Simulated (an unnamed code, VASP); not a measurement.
## One calculation of Ti, two programs

```
CELL_PARAMETERS angstrom
2.89096 0.00000 0.00000
-1.44548 2.50365 0.00000
0.00000 0.00000 4.57678
ATOMIC_POSITIONS crystal
Ti 0.33333 0.66667 0.25000
Ti 0.66667 0.33333 0.75000
```

Alike in both runs: functional PBEsol; dispersion D4; k mesh 18 × 18 × 10; occupations gaussian, width 0.1 eV; no spin polarisation.

The unnamed code relaxed the structure, and its values are those at the end. VASP's run is a single point on that final structure, the one shown.

|  | VASP | unnamed code |
| --- | --- | --- |
| version | VASP 6.6.1 | unnamed code |
| potentials or method | VASP PAW PBE potentials, release 64 (Ti_sv) | scalar-relativistic, plane waves, PAW |
| plane-wave cutoff (eV) | 500 | 420 |
| valence electrons in the cell | 24 | 24 |

VASP gave:

- gap on the k mesh at the Fermi level (eV): none
- pressure (GPa): -0.3

Question: Which values does the unnamed code return?

Answer: gap on the k mesh at the Fermi level (eV): none; pressure (GPa): 0.0.

VASP's potentials were made for PBE, not for PBEsol, and the unnamed code warns of the same on its side. A gap of «none» marks a metal or a gap that the smearing closes.

Run times:

|  | unnamed code | VASP |
| --- | --- | --- |
| wall time | 11 s | not given |
| run on | 8 threads | 1 core |
| processor | Intel Xeon Platinum 8259CL (Skylake/Cascade Lake) | Intel Xeon 8259CL |
| launch command | `dft run input.yaml --threads 8 --pin off --max-ram 24576MiB --backend cpu --events-out ev --progress --plain --runs-dir out` | `mpirun -np 1 vasp_std > vasp.out` |

Each run was timed once on a host shared with other jobs, which can slow it. The unnamed code's time covers its whole relaxation, of 6 steps. The unnamed code was a development build.
